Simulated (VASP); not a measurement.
# TiAl3 (P1) in VASP: notebook, part 2 of 2

VASP 6.6.1. The steps go on from the part before.

**3. Relaxation of cell and atoms, PBE**

This run uses another cell than the first one, of 15.94 Å³/atom.

INCAR

```
  PREC = Accurate
  ENCUT = 600
  EDIFF = 1E-7
  ISMEAR = 0
  SIGMA = 0.1
  LREAL = Auto
  LASPH = True
  NELM = 80
  ALGO = Fast
  ISIF = 3
  LWAVE = False
  LCHARG = False
  GGA = PE
  IBRION = 2
  NSW = 70
  EDIFFG = -0.04
  ISYM = 0
```

KPOINTS

```
Automatic mesh
0
Gamma
  2 2 2
  0.5 0.5 0.5
```

POSCAR

```
TiAl3
1.0
   -5.7680202880     -1.9226734293     -4.3114047966
    1.9226734293     -5.7680202880      4.3114047966
   -1.9226734293      5.7680202880      4.3114047966
Ti Al
5 15
Direct
    0.2019676157      0.4013576585      0.8005601720
    0.8036357440      0.5984748221      0.2025264526
    0.3954039465      0.8003551864      0.6049736357
    0.5978844366      0.1971641758      0.4008521855
    0.0996657087      0.4478680416      0.1484345510
    0.0026174091      0.9932204632      0.0018315352
    0.3955693429      0.3017770514      0.0950482847
    0.2065112050      0.9022741131      0.2999349817
    0.0045044286      0.5008589141      0.5061341661
    0.5944249953      0.6911531026      0.8949567978
    0.8039908692      0.1041798697      0.7047947235
    0.6968389822      0.6490732100      0.5493760839
    0.4986069428      0.2470921626      0.7498262727
    0.2949586242      0.8496034913      0.9480270046
    0.8969643217      0.0468798848      0.3446568727
    0.4972089265      0.7499149898      0.2475706309
    0.3039626976      0.3512205766      0.4504883278
    0.1029935921      0.9581482588      0.6497883197
    0.6993325248      0.1535878377      0.0518700948
    0.9015006782      0.5556212276      0.8523684645
```

Potentials or basis: VASP PAW PBE potentials, release 64 (Ti_sv, Al).

Launch:

```bash
cat potpaw_PBE.64/Ti_sv/POTCAR potpaw_PBE.64/Al/POTCAR > POTCAR
mpirun -np 1 vasp_std > vasp.out
```

OUTCAR:

```text
PREC = Accurate
   ENCUT = 600
   EDIFF = 1E-7
   ISMEAR = 0
   LREAL = Auto
   LASPH = True
   NELM = 80
   ISIF = 3
   GGA = PE
   IBRION = 2
   NSW = 70
   EDIFFG = -0.04
   ISYM = 0

 ion  position               nearest neighbor table
   1  0.202  0.401  0.801-  10 2.67   7 2.67   9 2.68  11 2.71  18 2.84  16 2.87  13 2.89   5 2.89
                            14 2.89  17 2.90  20 2.91  15 2.93
   2  0.804  0.598  0.203-   9 2.73   7 2.73  10 2.75   8 2.75  19 2.84   5 2.87  20 2.89  15 2.90
                            18 2.90  12 2.90  13 2.91  16 2.93
   3  0.395  0.800  0.605-   9 2.67  10 2.71   8 2.73  11 2.78  14 2.84  18 2.86  13 2.86  19 2.88
                            17 2.90  12 2.92   5 2.92  16 2.95
   4  0.598  0.197  0.401-   8 2.66  11 2.72   9 2.75   7 2.78  17 2.86  16 2.87  13 2.88  19 2.89
                            15 2.90  14 2.90  12 2.91  20 2.91
   5  0.100  0.448  0.148-  16 2.71  19 2.72  17 2.72  20 2.74  11 2.85   7 2.85   2 2.87   1 2.89
                             8 2.91   9 2.92   3 2.92   6 2.93
   6  0.003  0.993  0.002-   8 2.67   7 2.72  10 2.75  11 2.76  20 2.80  14 2.81  15 2.86  12 2.89
                            17 2.90  18 2.92   5 2.93  19 2.96
   7  0.396  0.302  0.095-   1 2.67   6 2.72   2 2.73   4 2.78   5 2.85  18 2.85  13 2.87  16 2.87
                            17 2.89  19 2.89  12 2.90  14 2.90
   8  0.207  0.902  0.300-   4 2.66   6 2.67   3 2.73   2 2.75  16 2.84  14 2.85  13 2.87  20 2.87
                            17 2.89  18 2.90   5 2.91  15 2.92
   9  0.005  0.501  0.506-   3 2.67   1 2.68   2 2.73   4 2.75  14 2.84  20 2.87  17 2.89  15 2.90
[... 9 lines left out ...]
  14  0.295  0.850  0.948-  20 2.68  16 2.72  18 2.73  19 2.74   6 2.81   3 2.84   9 2.84   8 2.85
                             1 2.89   4 2.90   7 2.90  10 2.93
  15  0.897  0.047  0.345-  18 2.70  19 2.71  16 2.72  17 2.75   6 2.86   4 2.90   2 2.90   9 2.90
                            10 2.90   8 2.92  11 2.92   1 2.93
  16  0.497  0.750  0.248-   5 2.71  15 2.72  14 2.72  12 2.73   8 2.84   4 2.87   1 2.87   7 2.87
                            10 2.89   2 2.93  11 2.93   3 2.95
  17  0.304  0.351  0.450-  12 2.68  13 2.72   5 2.72  15 2.75  10 2.84   4 2.86   8 2.89   7 2.89
                             9 2.89   3 2.90   1 2.90   6 2.90
  18  0.103  0.958  0.650-  13 2.67  15 2.70  14 2.73  12 2.78   1 2.84   7 2.85   3 2.86  11 2.87
                             2 2.90   8 2.90   6 2.92   9 2.95
  19  0.699  0.154  0.052-  13 2.70  15 2.71   5 2.72  14 2.74   2 2.84   3 2.88  11 2.89   4 2.89
                             7 2.89   9 2.91   6 2.96  10 2.96
[... 173 lines left out ...]
  Total        8.9737121      8.1685415     -5.6160956      0.9967668      1.0781228     -1.2011899
  in kB       45.1048111     41.0577603    -28.2283328      5.0100757      5.4189977     -6.0375732
  external PRESSURE =      19.3114129 kB  Pullay stress =       0.0000000 kB
[... 41 lines left out ...]
--------------------------------------- Ionic step        2  -------------------------------------------

 number of electron     105.0000004 magnetization

------------------------ aborting loop EDIFF was not reached (unconverged)  ----------------------------

  FORCE on cell =-STRESS in cart. coord.  units (eV):
  Direction    XX          YY          ZZ          XY          YZ          ZX
  --------------------------------------------------------------------------------------
  -------------------------------------------------------------------------------------
  Total       -0.6394863     -0.7196794     -5.3554143     -0.0995214     -0.0070339     -0.1880519
  in kB       -3.1278083     -3.5200430    -26.1940091     -0.4867716     -0.0344037     -0.9197857
  external PRESSURE =     -10.9472868 kB  Pullay stress =       0.0000000 kB
[... 95 lines left out ...]
--------------------------------------- Ionic step        4  -------------------------------------------

 number of electron     105.0000000 magnetization

------------------------ aborting loop EDIFF was not reached (unconverged)  ----------------------------

  FORCE on cell =-STRESS in cart. coord.  units (eV):
  Direction    XX          YY          ZZ          XY          YZ          ZX
  --------------------------------------------------------------------------------------
  -------------------------------------------------------------------------------------
  Total        0.0885918      0.3958984      1.2208285     -0.2767492     -0.4350803      0.3266794
  in kB        0.4396062      1.9645086      6.0579383     -1.3732721     -2.1589354      1.6210333
  external PRESSURE =       2.8206843 kB  Pullay stress =       0.0000000 kB
[... 257 lines left out ...]
--------------------------------------- Ionic step        9  -------------------------------------------

 number of electron     105.0000000 magnetization

 Free energy of the ion-electron system (eV)
  ---------------------------------------------------
  ext. energy  EPLUGINS =         0.00000000
  ---------------------------------------------------
  free energy    TOTEN  =      -101.17928716 eV

  energy without entropy =     -101.11998891  energy(sigma->0) =     -101.14963803

 E-fermi :   8.1420     XC(G=0): -10.6519

 val. band max:        8.1267745990   @ k =  -0.2500  -0.2500   0.2500
 cond. band min:       8.1503236481   @ k =   0.2500  -0.2500   0.2500
 fundamental gap:      0.0235490491
 Fermi energy:         8.1419863295

 k-point     1 :       0.2500    0.2500    0.2500
  band No.  band energies     occupation
      1     -48.5327      2.00000
      2     -48.5034      2.00000
      3     -48.4809      2.00000
      4     -48.4714      2.00000
      5     -48.4609      2.00000
      6     -24.9003      2.00000
[... 300 lines left out ...]
  FREE ENERGIE OF THE ION-ELECTRON SYSTEM (eV)
  ---------------------------------------------------
  free  energy   TOTEN  =      -101.1792871598 eV

  energy  without entropy=     -101.1199889082  energy(sigma->0) =     -101.14963803

 reached required accuracy - stopping structural energy minimisation
```

OSZICAR:

```text
N       E                     dE             d eps       ncg     rms          rms(c)
DAV:   1     0.108489414201E+04    0.10849E+04   -0.49444E+04   504   0.179E+03
DAV:   2     0.480248889856E+02   -0.10369E+04   -0.10169E+04   504   0.507E+02
DAV:   3    -0.906845435973E+02   -0.13871E+03   -0.13563E+03   744   0.156E+02
[... 488 lines left out ...]
RMM:  26    -0.101179286814E+03   -0.14100E-06   -0.17102E-06   662   0.589E-03    0.177E-03
RMM:  27    -0.101179286938E+03   -0.12482E-06   -0.15236E-06   691   0.556E-03    0.184E-03
RMM:  28    -0.101179287026E+03   -0.87914E-07   -0.11077E-06   627   0.518E-03    0.188E-03
RMM:  29    -0.101179287104E+03   -0.77673E-07   -0.10426E-06   661   0.499E-03    0.193E-03
RMM:  30    -0.101179287160E+03   -0.55759E-07   -0.78404E-07   614   0.470E-03
   9 F= -.10117929E+03 E0= -.10114964E+03  d E =-.420338E-02
```

It took 55 min on 1 thread of Intel Xeon 6975P-C (Granite Rapids), shared host; peak memory 0.56 GiB.

Results:

```yaml
Free_energy: -101.1793 eV
Relaxed_volume: 16.20 Å³/atom
Relaxed_cell: a = 7.495 Å, b = 7.465 Å, c = 7.510 Å, α = 112.16°, β = 108.27°, γ = 107.73°
Space_group_after_relaxing_to_0.1_Å: P1 (No. 1)
Energy_gained_by_relaxing: 23.7 meV/atom
Ionic_steps: 9
Pressure_after_relaxing: 0.0 GPa
Largest_force_after_relaxing: 0.039 eV/Å
Band_gap_on_the_k_mesh: zero (an odd number of electrons rules out a gap without spin polarisation)
```

Forces on the atoms (eV/Å):
```
Ti  -0.012  0.019 -0.009
Ti  -0.013 -0.029 -0.006
Ti  -0.008  0.002  0.009
Ti   0.017 -0.015 -0.010
Ti   0.022 -0.005  0.014
Al  -0.016 -0.007 -0.002
Al  -0.013 -0.019  0.006
Al   0.012  0.005 -0.018
Al   0.001  0.018 -0.023
Al  -0.012  0.012  0.023
Al   0.013  0.006  0.010
Al  -0.024  0.020  0.021
Al   0.025 -0.006  0.002
Al   0.014 -0.007 -0.010
Al  -0.002  0.017 -0.013
Al  -0.004  0.005 -0.008
Al   0.014 -0.017 -0.006
Al  -0.021  0.029  0.015
Al  -0.018 -0.009 -0.009
Al   0.025 -0.019  0.015
```

Stress tensor (GPa, compression positive):
```
 0.00 -0.15  0.04
-0.15 -0.04 -0.08
 0.04 -0.08 -0.10
```

The path:
```
step  energy change (eV)  largest force (eV/Å)  pressure (GPa)  volume (Å³)
   1              0.0000                0.7265            1.93       318.76
   2             -0.3575                0.3493           -1.09       327.57
   3             -0.3746                0.3209           -1.81       329.98
   4             -0.4503                0.1908            0.28       322.88
   5             -0.4504                0.1923            0.26       322.96
   6             -0.4642                0.1234            0.13       323.38
   7             -0.4697                0.0847            0.00       323.85
   8             -0.4733                0.0553           -0.03       323.97
   9             -0.4739                0.0386           -0.05       324.05
```

Final structure:
```cif
data_structure
_symmetry_space_group_name_H-M 'P 1'
_symmetry_Int_Tables_number 1
_cell_length_a 7.4948
_cell_length_b 7.4649
_cell_length_c 7.5105
_cell_angle_alpha 112.159
_cell_angle_beta 108.268
_cell_angle_gamma 107.730
_cell_volume 324.05
loop_
_atom_site_label
_atom_site_type_symbol
_atom_site_fract_x
_atom_site_fract_y
_atom_site_fract_z
_atom_site_occupancy
Ti1 Ti 0.19439 0.40319 0.79755 1
Ti2 Ti 0.80800 0.59864 0.20476 1
Ti3 Ti 0.38981 0.79111 0.59423 1
Ti4 Ti 0.60793 0.20575 0.40198 1
Ti5 Ti 0.10022 0.44713 0.14580 1
Al1 Al 0.00030 0.00113 0.00261 1
Al2 Al 0.40168 0.30657 0.10394 1
Al3 Al 0.20621 0.89955 0.30050 1
Al4 Al 0.99975 0.49919 0.49860 1
Al5 Al 0.59798 0.69714 0.89914 1
Al6 Al 0.79678 0.09994 0.70205 1
Al7 Al 0.69638 0.65027 0.54780 1
Al8 Al 0.49727 0.24808 0.74689 1
Al9 Al 0.30402 0.85358 0.95470 1
Al10 Al 0.89721 0.04600 0.35575 1
Al11 Al 0.50072 0.75111 0.25103 1
Al12 Al 0.30401 0.35100 0.45406 1
Al13 Al 0.10458 0.95720 0.64865 1
Al14 Al 0.69300 0.14667 0.04240 1
Al15 Al 0.89833 0.54659 0.85157 1
```

Levels at points of the mesh, in eV from the Fermi level:
| k point | band 48 | band 49 | band 50 | band 51 | band 52 | band 53 | band 54 | band 55 | band 56 | band 57 |
| --- | --- | --- | --- | --- | --- | --- | --- | --- | --- | --- |
| (0.25, 0.25, 0.25) | -0.74 | -0.48 | -0.34 | -0.28 | -0.13 | 0.04 | 0.23 | 0.47 | 0.58 | 0.82 |

Caveat: the k points lie up to 0.52 Å⁻¹ apart in the final cell, too coarse for converged energies and pressures of a metal.

The gap in the log of VASP goes by the Fermi energy; the results here count the filled bands.